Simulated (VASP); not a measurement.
# Ho (Im-3m) in VASP: a series of runs

Runs on Ho. Level: PBE. Tasks: single point.

All numbers are computed with VASP 6.6.1; they aren't measurements. Logs are shortened: lines on timing, memory, paths and dates and some standing lists are left out, and cuts for length are marked.

## (1) The cell of the first run

Symmetry: Im-3m, No. 229, cubic system. The conventional cell has a = 4.103 Å, b = 4.103 Å, c = 4.103 Å, α = 90.00°, β = 90.00°, γ = 90.00°. Ho (site symmetry m-3m) has 14 Ho at 3.55 to 4.10 Å within 4.7 Å.

## (2) Single point, PBE, collinear spin, ferromagnetic start

File INCAR:

```
ALGO = Normal ; EDIFF = 1E-6
ENCUT = 520 ; GGA = PE
ISIF = 2 ; ISMEAR = -1
ISPIN = 2 ; LASPH = T
LCHARG = T ; LELF = T
LMAXMIX = 6 ; LORBIT = 11
LREAL = F ; LVHAR = T
LWAVE = F ; MAGMOM = 4
NBANDS = 20 ; NELM = 150
PREC = Accurate ; SIGMA = 0.08
```

File KPOINTS:

```
k-points
0
Gamma
  12 12 12
```

File POSCAR:

```
Ho
1.0
   -2.0513260568      2.0513260568      2.0513260568
    2.0513260568     -2.0513260568      2.0513260568
    2.0513260568      2.0513260568     -2.0513260568
Ho
1
Direct
    0.0000000000      0.0000000000      0.0000000000
```

Potentials or basis: VASP PAW PBE potentials, release 64 (Ho).

Started as:

```bash
cat potpaw_PBE.64/Ho/POTCAR > POTCAR
mpirun -np 1 vasp_std > vasp.out
```

OUTCAR:

```text
EDIFF = 1E-6
   ENCUT = 520
   GGA = PE
   ISIF = 2
   ISMEAR = -1
   ISPIN = 2
   LASPH = T
   LORBIT = 11
   LREAL = F
   NELM = 150
   PREC = Accurate

 ion  position               nearest neighbor table
   1  0.000  0.000  0.000-

  LATTYP: Found a body centered cubic cell.
 ALAT       =     4.1026521136

  Lattice vectors:

 A1 = (  -2.0513260568,   2.0513260568,   2.0513260568)
 A2 = (   2.0513260568,  -2.0513260568,   2.0513260568)
 A3 = (   2.0513260568,   2.0513260568,  -2.0513260568)

Analysis of symmetry for initial positions (statically):
=====================================================================
 Subroutine PRICEL returns:
 Original cell was already a primitive cell.

 Routine SETGRP: Setting up the symmetry group for a
 body centered cubic supercell.

 Subroutine GETGRP returns: Found 48 space group operations
 (whereof 48 operations were pure point group operations)
 out of a pool of 48 trial point group operations.

The static configuration has the point symmetry O_h .

Analysis of symmetry for dynamics (positions and initial velocities):
=====================================================================
 Subroutine PRICEL returns:
 Original cell was already a primitive cell.

 Routine SETGRP: Setting up the symmetry group for a
 body centered cubic supercell.

 Subroutine GETGRP returns: Found 48 space group operations
 (whereof 48 operations were pure point group operations)
 out of a pool of 48 trial point group operations.

The dynamic configuration has the point symmetry O_h .

Analysis of structural, dynamic, and magnetic symmetry:
=====================================================================
 Subroutine PRICEL returns:
 Original cell was already a primitive cell.

 Routine SETGRP: Setting up the symmetry group for a
 body centered cubic supercell.

 Subroutine GETGRP returns: Found 48 space group operations
 (whereof 48 operations were pure point group operations)
 out of a pool of 48 trial point group operations.

The overall configuration has the point symmetry O_h .

 Subroutine INISYM returns: Found 48 space group operations
 (whereof 48 operations are pure point group operations),
 and found     1 'primitive' translations

----------------------------------------------------------------------------------------

                                     Primitive cell

  volume of cell :      34.5274

  direct lattice vectors                    reciprocal lattice vectors
    -2.051326057  2.051326057  2.051326057     0.000000000  0.243744771  0.243744771
     2.051326057 -2.051326057  2.051326057     0.243744771  0.000000000  0.243744771
     2.051326057  2.051326057 -2.051326057     0.243744771  0.243744771  0.000000000

  length of vectors
     3.553000953  3.553000953  3.553000953     0.344707161  0.344707161  0.344707161

  position of ions in fractional coordinates (direct lattice)
     0.000000000  0.000000000  0.000000000

  ion indices of the primitive-cell ions
   primitive index   ion index
                 1           1

----------------------------------------------------------------------------------------

 KPOINTS: k-points

Automatic generation of k-mesh.
 Grid dimensions read from file:
 generate k-points for:   12   12   12

 Generating k-lattice:

  Cartesian coordinates                     Fractional coordinates (reciprocal lattice)
     0.000000000  0.020312064  0.020312064     0.083333333  0.000000000  0.000000000
     0.020312064  0.000000000  0.020312064     0.000000000  0.083333333  0.000000000
     0.020312064  0.020312064  0.000000000     0.000000000  0.000000000  0.083333333

  Length of vectors
     0.028725597  0.028725597  0.028725597

  Shift w.r.t. Gamma in fractional coordinates (k-lattice)
     0.000000000  0.000000000  0.000000000

 Subroutine IBZKPT returns following result:
 ===========================================

 Found     72 irreducible k-points:

 Following reciprocal coordinates:
            Coordinates               Weight
  0.000000  0.000000  0.000000      1.000000
  0.083333  0.000000  0.000000     12.000000
  0.166667  0.000000  0.000000     12.000000
  0.250000  0.000000  0.000000     12.000000
  0.333333  0.000000  0.000000     12.000000
  0.416667  0.000000  0.000000     12.000000
[... 16 lines left out ...]
  0.333333  0.083333  0.083333     24.000000
  0.416667  0.083333  0.083333     12.000000
 [... further k-points ...]
   k-points           NKPTS =     72   k-points in BZ     NKDIM =     72   number of bands    NBANDS=     20
   number of dos      NEDOS =    301   number of ions     NIONS =      1
   total plane-waves  NPLWV =  21952
   dimension x,y,z NGX =    28 NGY =   28 NGZ =   28
   dimension x,y,z NGXF=    56 NGYF=   56 NGZF=   56
   ions per type =               1
   NGX,Y,Z   is equivalent  to a cutoff of  13.10, 13.10, 13.10 a.u.
   NGXF,Y,Z  is equivalent  to a cutoff of  26.20, 26.20, 26.20 a.u.
 SYSTEM =  unknown system
   PREC   = accura    normal or accurate (medium, high low for compatibility)
   ISTART =      0    job   : 0-new  1-cont  2-samecut
   ICHARG =      2    charge: 1-file 2-atom 10-const
   ISPIN  =      2    spin polarized calculation?
   LNONCOLLINEAR =      F non collinear calculations
   LSORBIT =      F    spin-orbit coupling
   LASPH  =      T    aspherical Exc in radial PAW
   ENCUT  =  520.0 eV  38.22 Ry    6.18 a.u.   6.61  6.61  6.61*2*pi/ulx,y,z
   NELM   =    150;   NELMIN=  2; NELMDL= -5     # of ELM steps
   EDIFF  = 0.1E-05   stopping-criterion for ELM
   LREAL  =      F    real-space projection
   EDIFFG = 0.1E-04   stopping-criterion for IOM
   NSW    =      0    number of steps for IOM
   IBRION =     -1    ionic relax: 0-MD 1-quasi-New 2-CG
   NFREE  =      0    steps in history (QN), initial steepest desc. (CG)
   ISIF   =      2    stress and relaxation
   ISYM   =      2    0-nonsym 1-usesym 2-fastsym
   POTIM  = 0.5000    time-step for ionic-motion
   TEBEG  =    0.0;   TEEND  =   0.0 temperature during run
   PSTRESS=    0.0 pullay stress
   NELECT =      21.0000    total number of electrons
   NUPDOWN=      -1.0000    fix difference up-down
   EMIN   =  10.00;   EMAX   =-10.00  energy-range for DOS
   EFERMI =   0.00;   METHOD = LEGACY
   ISMEAR =    -1;   SIGMA  =   0.08  broadening in eV -4-tet -1-fermi 0-gaus
   EFERMI_NEDOS =   21; number of points for ismear=-14 and -15
   IALGO  =     38    algorithm
   IMIX   =      4    mixing-type and parameters
     AMIX     =   0.40;   BMIX     =  1.00
     AMIX_MAG =   1.60;   BMIX_MAG =  1.00
  volume/ion in A,a.u.               =      34.53       233.00
  Fermi-wavevector in a.u.,A,eV,Ry     =   1.387054  2.621151 26.176488  1.923918
  Thomas-Fermi vector in A             =   2.511311
   LORBIT       =     11    0 simple, 1 ext, 2 COOP (PROOUT), +10 PAW based schemes
   GGA     = PE    functional components
   LHFCALC =     F    Hartree Fock is set to
   AEXX    =    0.0000 exact exchange contribution
   IVDW    =     0    specifies the selected vdW correction
   LEPSILON=     F    determine dielectric tensor
   LRPA    =     F    only Hartree local field effects (RPA)
 spin polarized calculation
  energy-cutoff  :      520.00
  volume of cell :       34.53
 maximum number of plane-waves:       959
   NGX = 13   NGY = 13   NGZ = 13

 number of electron      21.0000016 magnetization       3.6795759

 Free energy of the ion-electron system (eV)
  ---------------------------------------------------
  ext. energy  EPLUGINS =         0.00000000
  ---------------------------------------------------
  free energy    TOTEN  =        -6.49297050 eV

  energy without entropy =       -6.35570021  energy(sigma->0) =       -6.42433535

 E-fermi :   2.3726     XC(G=0):  -9.6868

 val. band max:        2.3644814676   @ k =   0.3333   0.2500   0.0833
 cond. band min:       2.3727911008   @ k =   0.2500   0.2500   0.1667
 fundamental gap:      0.0083096332
 Fermi energy:         2.3726377432

 spin component 1

 k-point     1 :       0.0000    0.0000    0.0000
  band No.  band energies     occupation
      1     -46.1843      1.00000
      2     -20.9227      1.00000
      3     -20.9227      1.00000
      4     -20.9227      1.00000
      5      -2.8721      1.00000
      6      -0.9387      1.00000
[... 12 lines left out ...]
     19      12.8990      0.00000
     20      12.8991      0.00000

 k-point     2 :       0.0833    0.0000    0.0000
  band No.  band energies     occupation
      1     -46.1819      1.00000
      2     -20.9568      1.00000
      3     -20.9335      1.00000
      4     -20.9228      1.00000
      5      -2.6896      1.00000
      6      -0.9461      1.00000
[... 12 lines left out ...]
     19      13.2447      0.00000
     20      13.4180      0.00000

 k-point     3 :       0.1667    0.0000    0.0000
  band No.  band energies     occupation
      1     -46.1756      1.00000
      2     -21.0486      1.00000
      3     -20.9628      1.00000
      4     -20.9231      1.00000
      5      -2.1695      1.00000
      6      -0.9659      1.00000
[... 12 lines left out ...]
     19      14.2039      0.00000
     20      14.2856      0.00000

 k-point     4 :       0.2500    0.0000    0.0000
  band No.  band energies     occupation
      1     -46.1668      1.00000
      2     -21.1708      1.00000
      3     -21.0025      1.00000
      4     -20.9236      1.00000
      5      -1.4009      1.00000
      6      -0.9908      1.00000
[... 429 lines left out ...]
 k-point    23 :       0.3333    0.0833    0.0833
  band No.  band energies     occupation
      1     -46.1509      1.00000
      2     -21.3518      1.00000
      3     -21.0854      1.00000
      4     -20.9552      1.00000
      5      -1.0356      1.00000
      6      -0.9214      1.00000
[... 12 lines left out ...]
     19      11.3406      0.00000
     20      13.2653      0.00000

 k-point    24 :       0.4167    0.0833    0.0833
  band No.  band energies     occupation
      1     -46.1488      1.00000
      2     -21.3724      1.00000
      3     -21.1013      1.00000
      4     -20.9560      1.00000
      5      -1.0388      1.00000
      6      -0.9256      1.00000
[... 12 lines left out ...]
     19      11.0318      0.00000
     20      12.8873      0.00000

 [... further k-points ...]

 spin component 2

 k-point     1 :       0.0000    0.0000    0.0000
  band No.  band energies     occupation
      1     -44.5953      1.00000
      2     -19.7645      1.00000
      3     -19.7644      1.00000
      4     -19.7644      1.00000
      5      -2.5915      1.00000
      6       1.4529      0.99999
[... 12 lines left out ...]
     19      13.1156      0.00000
     20      13.1156      0.00000

 k-point     2 :       0.0833    0.0000    0.0000
  band No.  band energies     occupation
      1     -44.5926      1.00000
      2     -19.8028      1.00000
      3     -19.7763      1.00000
      4     -19.7646      1.00000
      5      -2.4049      1.00000
      6       1.4538      0.99999
[... 12 lines left out ...]
     19      13.4682      0.00000
     20      13.6756      0.00000

 k-point     3 :       0.1667    0.0000    0.0000
  band No.  band energies     occupation
      1     -44.5854      1.00000
      2     -19.9058      1.00000
      3     -19.8087      1.00000
      4     -19.7650      1.00000
      5      -1.8747      1.00000
      6       1.4575      0.99999
[... 12 lines left out ...]
     19      14.4455      0.00000
     20      14.6688      0.00000

 k-point     4 :       0.2500    0.0000    0.0000
  band No.  band energies     occupation
      1     -44.5755      1.00000
      2     -20.0426      1.00000
      3     -19.8525      1.00000
      4     -19.7656      1.00000
      5      -1.0953      1.00000
      6       1.4687      0.99999
[... 429 lines left out ...]
 k-point    23 :       0.3333    0.0833    0.0833
  band No.  band energies     occupation
      1     -44.5574      1.00000
      2     -20.2439      1.00000
      3     -19.9450      1.00000
      4     -19.8011      1.00000
      5       0.7229      1.00000
      6       1.5110      0.99998
[... 12 lines left out ...]
     19      11.7056      0.00000
     20      13.7854      0.00000

 k-point    24 :       0.4167    0.0833    0.0833
  band No.  band energies     occupation
      1     -44.5550      1.00000
      2     -20.2669      1.00000
      3     -19.9625      1.00000
      4     -19.8021      1.00000
      5       0.9319      1.00000
      6       1.5151      0.99998
[... 12 lines left out ...]
     19      11.3891      0.00000
     20      13.4191      0.00000

 [... further k-points ...]
[... 5 lines left out ...]
  --------------------------------------------------------------------------------------
  -------------------------------------------------------------------------------------
  Total        0.0272634      0.0272634      0.0272634     -0.0000000      0.0000000      0.0000000
  in kB        1.2651034      1.2651034      1.2651034     -0.0000000      0.0000000      0.0000000
  external PRESSURE =       1.2651034 kB  Pullay stress =       0.0000000 kB

 VOLUME and BASIS-vectors are now :
 -----------------------------------------------------------------------------
  energy-cutoff  :      520.00
  volume of cell :       34.53
      direct lattice vectors                 reciprocal lattice vectors
    -2.051326057  2.051326057  2.051326057     0.000000000  0.243744771  0.243744771
     2.051326057 -2.051326057  2.051326057     0.243744771  0.000000000  0.243744771
     2.051326057  2.051326057 -2.051326057     0.243744771  0.243744771  0.000000000

 POSITION                                       TOTAL-FORCE (eV/Angst)
 -----------------------------------------------------------------------------------
      0.00000      0.00000      0.00000         0.000000      0.000000     -0.000000
 -----------------------------------------------------------------------------------
    total drift:                                0.000000      0.000000      0.000000

  FREE ENERGIE OF THE ION-ELECTRON SYSTEM (eV)
  ---------------------------------------------------
  free  energy   TOTEN  =        -6.4929704985 eV

  energy  without entropy=       -6.3557002073  energy(sigma->0) =       -6.42433535

 total charge

# of ion       s       p       d       f       tot
--------------------------------------------------
    1        2.116   5.711   0.368  10.323  18.518

 magnetization (x)

# of ion       s       p       d       f       tot
--------------------------------------------------
    1        0.003  -0.018   0.052   3.476   3.512
```

Wall time 6.6 min (1 thread of AMD EPYC 7R13, shared host); peak memory 0.21 GiB.

Results:

* Free energy: -6.4930 eV
* Pressure: 0.1 GPa
* Net moment: 3.68 μB per cell
* Site moments: Ho +3.51 μB
* Valence electrons inside the program's atomic spheres: Ho 18.52

Levels at points of the mesh, in eV from the Fermi level:
Spin up:
| k point | band 9 | band 10 | band 11 | band 12 | band 13 | band 14 | band 15 | band 16 |
| --- | --- | --- | --- | --- | --- | --- | --- | --- |
| (0.00, 0.00, 0.00) | -3.24 | -2.58 | -2.58 | -2.58 | 2.03 | 2.03 | 2.03 | 3.98 |
| (0.50, 0.00, 0.00) | -2.54 | -2.49 | -2.48 | -2.11 | 0.44 | 0.65 | 3.84 | 4.69 |
| (0.50, 0.50, 0.50) | -2.45 | -2.45 | -2.45 | -1.33 | -1.33 | 5.39 | 5.39 | 5.39 |
Spin down:
```csv
k point,band 5,band 6,band 7,band 8,band 9,band 10,band 11,band 12
"(0.00, 0.00, 0.00)",-4.96,-0.92,-0.92,-0.92,0.21,0.21,0.21,0.75
"(0.50, 0.00, 0.00)",-1.82,-0.87,-0.82,-0.78,0.09,0.14,0.17,0.61
"(0.50, 0.50, 0.50)",-1.04,-1.04,-0.73,-0.73,-0.73,0.07,0.07,0.08
```

Caveat: the magnetic or orbital state may not be the lowest; spin-orbit coupling is left out, which moves the levels of the heavy elements. The state reached can hang on the start; a lower one may exist.

[end of part 1 of 2]
